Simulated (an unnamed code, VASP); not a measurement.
**Two plane-wave programs on ScAl**

```
Sc Al
1.0
     3.37035    0.00000    0.00000
     0.00000    3.37035    0.00000
     0.00000    0.00000    3.37035
Sc Al
1 1
Direct
  0.50000 0.50000 0.50000
  0.00000 0.00000 0.00000
```

Alike in both runs: task electric field gradients; functional LDA; k mesh 10 × 10 × 10; occupations fermi-dirac, width 0.05 eV; no spin polarisation.

|  | VASP | unnamed code |
| --- | --- | --- |
| version | VASP 6.6.1 | unnamed code |
| potentials or method | VASP PAW LDA potentials, release 64 (Sc_sv, Al) | PAW with the unnamed code's default frozen-core files, scalar-relativistic |
| plane-wave cutoff (eV) | 520 | 420 |
| valence electrons in the cell | 14 | 14 |

|  | VASP | unnamed code | unnamed code less VASP |
| --- | --- | --- | --- |
| pressure (GPa) | -4.3 | -4.4 | -0.15 |

LDA's correlation is that of Perdew and Zunger in VASP and of Perdew and Wang (1992) in the unnamed code.
